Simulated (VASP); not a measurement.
# C (P6_3/mmc) in VASP: notebook

C is run at these levels: LDA, PBE, PBEsol; tasks: single point.

All numbers are computed with VASP 6.6.1; they aren't measurements. Logs are shortened: lines on timing, memory, paths and dates and some standing lists are left out, and cuts for length are marked.

## 1. The cell of the first run

Symmetry: P6_3/mmc, No. 194, hexagonal system. The conventional cell has a = 2.490 Å, b = 2.490 Å, c = 8.215 Å, α = 90.00°, β = 90.00°, γ = 120.00°. C (site symmetry 3m) has 4 C at 1.53 Å within 2.0 Å. C (site symmetry 3m) has 4 C at 1.53 to 1.55 Å within 2.0 Å.

## 2. Single point, LDA

File INCAR:

```
PREC = Accurate
ENCUT = 520
EDIFF = 1E-6
ISMEAR = -1
SIGMA = 0.02
LREAL = False
LASPH = True
NELM = 100
ALGO = Normal
ISIF = 2
LWAVE = False
LCHARG = False
NBANDS = 26
```

File KPOINTS:

```
Automatic mesh
0
Gamma
  12 12 4
```

File POSCAR:

```
C
1.0
    2.4898258373      0.0000000000      0.0000000000
   -1.2449129187      2.1562524261      0.0000000000
    0.0000000000      0.0000000000      8.2147665965
C
8
Direct
    0.0000000000      0.0000000000      0.0008159549
    0.3333333333      0.6666666667      0.2492930283
    0.0000000000      0.0000000000      0.5008159549
    0.6666666667      0.3333333333      0.7492930283
    0.0000000000      0.0000000000      0.1866840451
    0.3333333333      0.6666666667      0.4382069717
    0.0000000000      0.0000000000      0.6866840451
    0.6666666667      0.3333333333      0.9382069717
```

Potentials or basis: VASP PAW LDA potentials, release 64 (C).

The run is started by

```sh
cat potpaw_LDA.64/C/POTCAR > POTCAR
mpirun -np 1 vasp_std > vasp.out
```

OUTCAR:

```text
PREC = Accurate
   ENCUT = 520
   EDIFF = 1E-6
   ISMEAR = -1
   LREAL = False
   LASPH = True
   NELM = 100
   ISIF = 2

 ion  position               nearest neighbor table
   1  0.000  0.000  0.001-   8 1.53   8 1.53   8 1.53   5 1.53
   2  0.333  0.667  0.249-   5 1.53   5 1.53   5 1.53   6 1.55
   3  0.000  0.000  0.501-   6 1.53   6 1.53   6 1.53   7 1.53
   4  0.667  0.333  0.749-   7 1.53   7 1.53   7 1.53   8 1.55
   5  0.000  0.000  0.187-   2 1.53   2 1.53   2 1.53   1 1.53
   6  0.333  0.667  0.438-   3 1.53   3 1.53   3 1.53   2 1.55
   7  0.000  0.000  0.687-   4 1.53   4 1.53   4 1.53   3 1.53
   8  0.667  0.333  0.938-   1 1.53   1 1.53   1 1.53   4 1.55

  LATTYP: Found a hexagonal cell.
 ALAT       =     2.4898258373
 C/A-ratio  =     3.2993338222

  Lattice vectors:

 A1 = (   2.4898258373,   0.0000000000,   0.0000000000)
 A2 = (  -1.2449129187,   2.1562524261,   0.0000000000)
 A3 = (   0.0000000000,   0.0000000000,   8.2147665965)

Analysis of symmetry for initial positions (statically):
=====================================================================
 Subroutine PRICEL returns:
 Original cell was already a primitive cell.

 Routine SETGRP: Setting up the symmetry group for a
 hexagonal supercell.

 Subroutine GETGRP returns: Found 24 space group operations
 (whereof  6 operations were pure point group operations)
 out of a pool of 24 trial point group operations.

The static configuration has the point symmetry C_3v.
 The point group associated with its full space group is D_6h.

Analysis of symmetry for dynamics (positions and initial velocities):
=====================================================================
 Subroutine PRICEL returns:
 Original cell was already a primitive cell.

 Routine SETGRP: Setting up the symmetry group for a
 hexagonal supercell.

 Subroutine GETGRP returns: Found 24 space group operations
 (whereof  6 operations were pure point group operations)
 out of a pool of 24 trial point group operations.

The dynamic configuration has the point symmetry C_3v.
 The point group associated with its full space group is D_6h.

 Subroutine INISYM returns: Found 24 space group operations
 (whereof  6 operations are pure point group operations),
 and found     1 'primitive' translations

----------------------------------------------------------------------------------------

                                     Primitive cell

  volume of cell :      44.1026

  direct lattice vectors                    reciprocal lattice vectors
     2.489825837  0.000000000  0.000000000     0.401634518  0.231883797  0.000000000
    -1.244912919  2.156252426  0.000000000     0.000000000  0.463767594  0.000000000
     0.000000000  0.000000000  8.214766597     0.000000000  0.000000000  0.121732004

  length of vectors
     2.489825837  2.489825837  8.214766597     0.463767594  0.463767594  0.121732004

  position of ions in fractional coordinates (direct lattice)
     0.000000000  0.000000000  0.000815955
     0.333333333  0.666666667  0.249293028
     0.000000000  0.000000000  0.500815955
     0.666666667  0.333333333  0.749293028
     0.000000000  0.000000000  0.186684045
     0.333333333  0.666666667  0.438206972
     0.000000000  0.000000000  0.686684045
     0.666666667  0.333333333  0.938206972

  ion indices of the primitive-cell ions
   primitive index   ion index
                 1           1
                 2           2
                 3           3
                 4           4
                 5           5
                 6           6
                 7           7
                 8           8

----------------------------------------------------------------------------------------

 KPOINTS: Automatic mesh

Automatic generation of k-mesh.
 Grid dimensions read from file:
 generate k-points for:   12   12    4

 Generating k-lattice:

  Cartesian coordinates                     Fractional coordinates (reciprocal lattice)
     0.033469543  0.019323650  0.000000000     0.083333333  0.000000000  0.000000000
     0.000000000  0.038647300  0.000000000     0.000000000  0.083333333  0.000000000
     0.000000000  0.000000000  0.030433001     0.000000000  0.000000000  0.250000000

  Length of vectors
     0.038647300  0.038647300  0.030433001

  Shift w.r.t. Gamma in fractional coordinates (k-lattice)
     0.000000000  0.000000000  0.000000000

 Subroutine IBZKPT returns following result:
 ===========================================

 Found     57 irreducible k-points:

 Following reciprocal coordinates:
            Coordinates               Weight
  0.000000  0.000000  0.000000      1.000000
  0.083333  0.000000  0.000000      6.000000
  0.166667  0.000000  0.000000      6.000000
  0.250000  0.000000  0.000000      6.000000
  0.333333  0.000000  0.000000      6.000000
  0.416667  0.000000  0.000000      6.000000
[... 16 lines left out ...]
  0.250000  0.000000  0.250000     12.000000
  0.333333  0.000000  0.250000     12.000000
 [... further k-points ...]
   k-points           NKPTS =     57   k-points in BZ     NKDIM =     57   number of bands    NBANDS=     26
   number of dos      NEDOS =    301   number of ions     NIONS =      8
   total plane-waves  NPLWV =  25600
   dimension x,y,z NGX =    20 NGY =   20 NGZ =   64
   dimension x,y,z NGXF=    40 NGYF=   40 NGZF=  128
   ions per type =               8
   NGX,Y,Z   is equivalent  to a cutoff of  13.35, 13.35, 12.95 a.u.
   NGXF,Y,Z  is equivalent  to a cutoff of  26.71, 26.71, 25.90 a.u.
 SYSTEM =  unknown system
   PREC   = accura    normal or accurate (medium, high low for compatibility)
   ISTART =      0    job   : 0-new  1-cont  2-samecut
   ICHARG =      2    charge: 1-file 2-atom 10-const
   ISPIN  =      1    spin polarized calculation?
   LNONCOLLINEAR =      F non collinear calculations
   LSORBIT =      F    spin-orbit coupling
   LASPH  =      T    aspherical Exc in radial PAW
   ENCUT  =  520.0 eV  38.22 Ry    6.18 a.u.   4.63  4.63 15.27*2*pi/ulx,y,z
   NELM   =    100;   NELMIN=  2; NELMDL= -5     # of ELM steps
   EDIFF  = 0.1E-05   stopping-criterion for ELM
   LREAL  =      F    real-space projection
   EDIFFG = 0.1E-04   stopping-criterion for IOM
   NSW    =      0    number of steps for IOM
   IBRION =     -1    ionic relax: 0-MD 1-quasi-New 2-CG
   NFREE  =      0    steps in history (QN), initial steepest desc. (CG)
   ISIF   =      2    stress and relaxation
   ISYM   =      2    0-nonsym 1-usesym 2-fastsym
   POTIM  = 0.5000    time-step for ionic-motion
   TEBEG  =    0.0;   TEEND  =   0.0 temperature during run
   PSTRESS=    0.0 pullay stress
   NELECT =      32.0000    total number of electrons
   NUPDOWN=      -1.0000    fix difference up-down
   EMIN   =  10.00;   EMAX   =-10.00  energy-range for DOS
   EFERMI =   0.00;   METHOD = LEGACY
   ISMEAR =    -1;   SIGMA  =   0.02  broadening in eV -4-tet -1-fermi 0-gaus
   EFERMI_NEDOS =   21; number of points for ismear=-14 and -15
   IALGO  =     38    algorithm
   IMIX   =      4    mixing-type and parameters
     AMIX     =   0.40;   BMIX     =  1.00
     AMIX_MAG =   1.60;   BMIX_MAG =  1.00
  volume/ion in A,a.u.               =       5.51        37.20
  Fermi-wavevector in a.u.,A,eV,Ry     =   1.471082  2.779942 29.444128  2.164082
  Thomas-Fermi vector in A             =   2.586261
   LORBIT       =      0    0 simple, 1 ext, 2 COOP (PROOUT), +10 PAW based schemes
   GGA     = CA    functional components
   LHFCALC =     F    Hartree Fock is set to
   AEXX    =    0.0000 exact exchange contribution
   IVDW    =     0    specifies the selected vdW correction
   LEPSILON=     F    determine dielectric tensor
   LRPA    =     F    only Hartree local field effects (RPA)
 non-spin polarized calculation
  energy-cutoff  :      520.00
  volume of cell :       44.10
 maximum number of plane-waves:      1204
 NGX is ok and might be reduce to    20

 number of electron      31.9999997 magnetization

 Free energy of the ion-electron system (eV)
  ---------------------------------------------------
  ext. energy  EPLUGINS =         0.00000000
  ---------------------------------------------------
  free energy    TOTEN  =       -80.90810678 eV

  energy without entropy =      -80.90810678  energy(sigma->0) =      -80.90810678

 E-fermi :  10.7520     XC(G=0): -13.6353

 val. band max:       10.2837538476   @ k =   0.0000   0.0000   0.0000
 cond. band min:      14.8678611848   @ k =   0.4167   0.0000   0.0000
 fundamental gap:      4.5841073372
 Fermi energy:        10.7520124306

 k-point     1 :       0.0000    0.0000    0.0000
  band No.  band energies     occupation
      1     -11.5704      2.00000
      2      -9.8975      2.00000
      3      -9.7901      2.00000
      4      -5.6766      2.00000
      5      -3.5493      2.00000
      6       3.3388      2.00000
[... 18 lines left out ...]
     25      18.7994      0.00000
     26      19.3672      0.00000

 k-point     2 :       0.0833    0.0000    0.0000
  band No.  band energies     occupation
      1     -11.3954      2.00000
      2      -9.7250      2.00000
      3      -9.6183      2.00000
      4      -5.5220      2.00000
      5      -3.3834      2.00000
      6       3.4290      2.00000
[... 18 lines left out ...]
     25      19.1844      0.00000
     26      19.6512      0.00000

 k-point     3 :       0.1667    0.0000    0.0000
  band No.  band energies     occupation
      1     -10.8720      2.00000
      2      -9.2094      2.00000
      3      -9.1052      2.00000
      4      -5.0605      2.00000
      5      -2.8970      2.00000
      6       3.6259      2.00000
[... 18 lines left out ...]
     25      19.7979      0.00000
     26      20.9228      0.00000

 k-point     4 :       0.2500    0.0000    0.0000
  band No.  band energies     occupation
      1     -10.0062      2.00000
      2      -8.3574      2.00000
      3      -8.2587      2.00000
      4      -4.2991      2.00000
      5      -2.1393      2.00000
      6       1.9384      2.00000
[... 18 lines left out ...]
     25      21.1411      0.00000
     26      21.1940      0.00000

 k-point     5 :       0.3333    0.0000    0.0000
  band No.  band energies     occupation
      1      -8.8119      2.00000
      2      -7.1845      2.00000
      3      -7.1003      2.00000
      4      -3.2618      2.00000
      5      -1.4969      2.00000
      6      -0.2399      2.00000
[... 18 lines left out ...]
     25      21.7787      0.00000
     26      22.2468      0.00000

 k-point     6 :       0.4167    0.0000    0.0000
  band No.  band energies     occupation
      1      -7.3284      2.00000
      2      -5.7388      2.00000
      3      -5.7276      2.00000
      4      -2.9801      2.00000
      5      -2.2429      2.00000
      6      -1.6164      2.00000
[... 427 lines left out ...]
 k-point    21 :       0.0833    0.0000    0.2500
  band No.  band energies     occupation
      1     -11.2868      2.00000
      2     -10.4231      2.00000
      3      -8.7187      2.00000
      4      -6.3451      2.00000
      5      -2.3827      2.00000
      6       1.3772      2.00000
[... 18 lines left out ...]
     25      19.1870      0.00000
     26      19.7698      0.00000

 k-point    22 :       0.1667    0.0000    0.2500
  band No.  band energies     occupation
      1     -10.7639      2.00000
      2      -9.9043      2.00000
      3      -8.2109      2.00000
      4      -5.8635      2.00000
      5      -1.9250      2.00000
      6       1.7156      2.00000
[... 18 lines left out ...]
     25      20.4296      0.00000
     26      21.0173      0.00000

 k-point    23 :       0.2500    0.0000    0.2500
  band No.  band energies     occupation
      1      -9.8990      2.00000
      2      -9.0470      2.00000
      3      -7.3737      2.00000
      4      -5.0720      2.00000
      5      -1.2233      2.00000
      6       1.8742      2.00000
[... 18 lines left out ...]
     25      20.6182      0.00000
     26      22.0764      0.00000

 k-point    24 :       0.3333    0.0000    0.2500
  band No.  band energies     occupation
      1      -8.7062      2.00000
      2      -7.8673      2.00000
      3      -6.2295      2.00000
      4      -4.0033      2.00000
      5      -0.9447      2.00000
      6      -0.0072      2.00000
[... 18 lines left out ...]
     25      20.8974      0.00000
     26      22.7098      0.00000

 [... further k-points ...]

------------------------ aborting loop because EDIFF is reached ----------------------------------------

  FORCE on cell =-STRESS in cart. coord.  units (eV):
  Direction    XX          YY          ZZ          XY          YZ          ZX
  --------------------------------------------------------------------------------------
  -------------------------------------------------------------------------------------
  Total        0.4476717      0.4476717      0.4359553     -0.0000000     -0.0000000     -0.0000000
  in kB       16.2632146     16.2632146     15.8375778     -0.0000000     -0.0000000     -0.0000000
  external PRESSURE =      16.1213356 kB  Pullay stress =       0.0000000 kB

 VOLUME and BASIS-vectors are now :
 -----------------------------------------------------------------------------
  energy-cutoff  :      520.00
  volume of cell :       44.10
      direct lattice vectors                 reciprocal lattice vectors
     2.489825837  0.000000000  0.000000000     0.401634518  0.231883797  0.000000000
    -1.244912919  2.156252426  0.000000000     0.000000000  0.463767594  0.000000000
     0.000000000  0.000000000  8.214766597     0.000000000  0.000000000  0.121732004

 POSITION                                       TOTAL-FORCE (eV/Angst)
 -----------------------------------------------------------------------------------
      0.00000      0.00000      0.00670         0.000000     -0.000000     -0.000641
     -0.00000      1.43750      2.04788         0.000000      0.000000      0.004649
      0.00000      0.00000      4.11409        -0.000000      0.000000     -0.000641
      1.24491      0.71875      6.15527        -0.000000      0.000000      0.004649
      0.00000      0.00000      1.53357        -0.000000      0.000000      0.000641
     -0.00000      1.43750      3.59977         0.000000     -0.000000     -0.004649
      0.00000      0.00000      5.64095         0.000000      0.000000      0.000641
      1.24491      0.71875      7.70715         0.000000     -0.000000     -0.004649
 -----------------------------------------------------------------------------------
    total drift:                                0.000000     -0.000000      0.000000

  FREE ENERGIE OF THE ION-ELECTRON SYSTEM (eV)
  ---------------------------------------------------
  free  energy   TOTEN  =       -80.9081067827 eV

  energy  without entropy=      -80.9081067827  energy(sigma->0) =      -80.90810678
```

It took 40 s on 1 thread of Intel Xeon Platinum 8259CL at 2.50GHz (Skylake/Cascade Lake), shared host; peak memory 0.16 GiB.

Results:

* Free energy: -80.9081 eV
* Pressure: 1.6 GPa
* Largest force: 0.005 eV/Å
* Band gap on the k mesh: 4.58 eV (least direct gap 5.32 eV)

Forces in eV/Å, atoms in the order of the input:
```
C    0.000  0.000 -0.001
C    0.000  0.000  0.005
C    0.000  0.000 -0.001
C    0.000  0.000  0.005
C    0.000  0.000  0.001
C    0.000  0.000 -0.005
C    0.000  0.000  0.001
C    0.000  0.000 -0.005
```

Levels at points of the mesh, in eV from the valence-band top:
```tsv
k point	band 12	band 13	band 14	band 15	band 16	band 17	band 18	band 19	band 20	band 21
(0.00, 0.00, 0.00)	-1.77	-1.77	-0.24	0.00	0.00	5.32	5.32	5.49	7.16	7.16
(0.50, 0.00, 0.00)	-5.16	-5.06	-4.77	-3.78	-3.03	4.64	5.64	6.03	6.04	6.82
(0.00, 0.00, 0.50)	-2.67	-0.67	-0.67	-0.67	-0.67	6.11	6.11	6.11	6.11	6.79
(0.50, 0.00, 0.50)	-6.16	-4.84	-4.84	-3.75	-3.75	4.98	4.98	6.98	6.98	7.65
```

A k mesh can miss the band edges.

(Continued in part 2 of 2.)
